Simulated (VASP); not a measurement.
A run of VASP 6.6.1:

Contents of POSCAR:

```
SrAl15O24
1.0
    2.4039417622      1.3879164235      4.3742070937
   -4.8078835245      2.7758328471      8.7484141875
    0.0000000000     -5.5516656942      8.7484141875
Al Sr O
15 1 24
Direct
    0.6736062911      0.3221136171      0.3279030524
    0.1494279555      0.0778129933      0.0719466042
    0.3477515336      0.1790347682      0.1745498417
    0.6378970995      0.3195224423      0.8332077152
    0.8358721492      0.4297273876      0.9316964398
    0.1641089768      0.0660909014      0.5738729539
    0.3739373135      0.1682956740      0.6727521034
    0.6366744525      0.8359341551      0.3179793563
    0.8582796581      0.9275634799      0.4225896676
    0.1380877381      0.5795032335      0.0710029858
    0.3411417390      0.6832674562      0.1710861242
    0.6457134568      0.8230039829      0.8237709706
    0.8531304132      0.9270598167      0.9237601285
    0.1334532703      0.5718050687      0.5782997645
    0.3365598871      0.6722760074      0.6836982061
    0.8949466231      0.4438692620      0.4437079443
    0.4500968126      0.0245561674      0.3717857673
    0.9583088259      0.1225418610      0.2757652865
    0.0590624019      0.3787254658      0.2067503057
    0.7461417530      0.2232959284      0.0284370585
    0.3480436788      0.2313911058      0.4734702335
    0.5410245786      0.4729153511      0.1304738006
    0.4441858348      0.0294703944      0.8735846492
    0.9465501820      0.1245298369      0.7763659232
    0.0413425556      0.3730006200      0.7160486771
    0.7731251204      0.2037583992      0.5328154694
    0.2373917827      0.2777969708      0.9733769589
    0.4642335485      0.4716853681      0.6698828073
    0.3944007735      0.5280600910      0.3783429341
    0.9327934864      0.6748908691      0.2322636557
    0.0614493118      0.8815755751      0.2198218295
    0.7417656219      0.7254411701      0.0240229462
    0.2506829680      0.7729678712      0.4711322463
    0.5560379932      0.9821684622      0.1167860707
    0.4377362729      0.5289227909      0.8797883060
    0.9117032946      0.6283634592      0.7842279368
    0.0551150032      0.8717068314      0.7218128428
    0.7429900080      0.7130699303      0.5253234430
    0.2556432470      0.7862101412      0.9577323305
    0.5695956644      0.9502834525      0.6293053350
```

File INCAR.step1:

```
SYSTEM = SrAl15O24
ALGO = Normal
EDIFF = 1E-5
ENCUT = 520
GGA = PE
GGA_COMPAT = .False.
ISIF = 2
ISMEAR = -1
LASPH = .True.
LREAL = Auto
LWAVE = .True.
NBANDS = 126
NELECT = 200.0
NELM = 120
PREC = Accurate
SIGMA = 0.01
```

INCAR.step2

```
SYSTEM = SrAl15O24
ALGO = Normal
EDIFF = 1E-6
ENCUT = 520
GGA = PE
GGA_COMPAT = .False.
HFSCREEN = 0.2079
ISIF = 2
ISMEAR = -1
ISTART = 1
LASPH = .True.
LCHARG = .True.
LELF = .True.
LHFCALC = .True.
LREAL = Auto
LVHAR = .True.
LWAVE = .False.
NBANDS = 126
NELECT = 200.0
NELM = 120
PREC = Accurate
PRECFOCK = Fast
SIGMA = 0.01
```

KPOINTS

```
Automatic mesh
0
Gamma
  1 1 1
  0.25 0.25 0.25
```

Potentials or basis: VASP PAW PBE potentials, release 64 (Al, Sr_sv, O).

Run with:

```console
$ cat potpaw_PBE.64/Al/POTCAR potpaw_PBE.64/Sr_sv/POTCAR potpaw_PBE.64/O/POTCAR > POTCAR
$ cp INCAR.step1 INCAR
$ mpirun -np 1 vasp_std > vasp.out
$ cp INCAR.step2 INCAR
$ mpirun -np 1 vasp_std > vasp.out
```

Hardware: 1 thread of Oxide Virtual Turin-like Processor, with other jobs on the host.

Problem. How long does it take, and how much memory?

Solution. Wall time 25 min on 1 thread of Oxide Virtual Turin-like Processor, with other jobs on the host, peak memory 0.71 GiB. Counts: k points 1.
